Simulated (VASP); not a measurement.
**TiO2: single point with PBE+D3(BJ)**

System: TiO2, a slab with vacuum.

```
O Ti
1.0
     2.94827    0.00000    0.00000
     0.00000    4.61293    0.00000
     0.00000    0.00000   31.94431
O Ti
16 8
Direct
  0.00000 0.36011 0.21649
  0.00000 0.72838 0.27227
  0.50000 0.20780 0.29109
  0.50000 0.80195 0.34630
  0.00000 0.30409 0.36344
  0.00000 0.69736 0.41942
  0.50000 0.19578 0.43576
  0.50000 0.80119 0.49187
  0.00000 0.30119 0.50813
  0.00000 0.69578 0.56424
  0.50000 0.19736 0.58058
  0.50000 0.80408 0.63656
  0.00000 0.30195 0.65370
  0.00000 0.70779 0.70891
  0.50000 0.22837 0.72773
  0.50000 0.86011 0.78351
  0.50000 0.46686 0.24757
  0.00000 0.97600 0.31803
  0.50000 0.47948 0.39196
  0.00000 0.98102 0.46339
  0.50000 0.48102 0.53661
  0.00000 0.97948 0.60804
  0.50000 0.47600 0.68196
  0.00000 0.96685 0.75243
```

| Property | Result |
| --- | --- |
| Program | VASP 6.6.1 |
| Task | single point |
| Functional | PBE |
| Dispersion | D3(BJ) |
| Potentials or basis | VASP PAW PBE potentials, release 64 (O, Ti_sv) |
| Cutoff | 520 eV |
| k mesh | 7 × 4 × 1 |
| Occupations | gaussian, width 0.03 eV |
| Spin | no spin polarisation |

The largest force is 0.094 eV/Å. The band gap on the k mesh is 2.07 eV and the dispersion energy per atom is -0.216 eV.

Forces in eV/Å, atoms in the order of the input:
```
O    0.000 -0.048 -0.081
O    0.000 -0.020 -0.038
O    0.000 -0.019  0.029
O    0.000 -0.042  0.044
O    0.000 -0.036 -0.041
O    0.000  0.002  0.006
O    0.000 -0.003  0.002
O    0.000 -0.025  0.036
O    0.000 -0.026 -0.036
O    0.000 -0.003 -0.002
O    0.000  0.002 -0.006
O    0.000 -0.036  0.040
O    0.000 -0.042 -0.044
O    0.000 -0.019 -0.029
O    0.000 -0.020  0.038
O    0.000 -0.048  0.081
Ti   0.000  0.082  0.000
Ti   0.000  0.047  0.016
Ti   0.000  0.041 -0.004
Ti   0.000  0.023 -0.006
Ti   0.000  0.022  0.006
Ti   0.000  0.041  0.005
Ti   0.000  0.047 -0.016
Ti   0.000  0.082  0.000
```

Levels at points of the mesh, in eV from the valence-band top:
```tsv
k point	band 92	band 93	band 94	band 95	band 96	band 97	band 98	band 99	band 100	band 101
(0.00, 0.00, 0.00)	-0.59	-0.58	-0.36	-0.16	0.00	2.07	2.24	2.38	2.42	2.59
(0.00, 0.50, 0.00)	-1.05	-0.92	-0.92	-0.78	-0.78	2.15	2.15	2.41	2.41	2.57
```

Run time: 43 min on 1 thread of Intel Xeon 8259CL (shared host), peak memory 0.7 GiB.
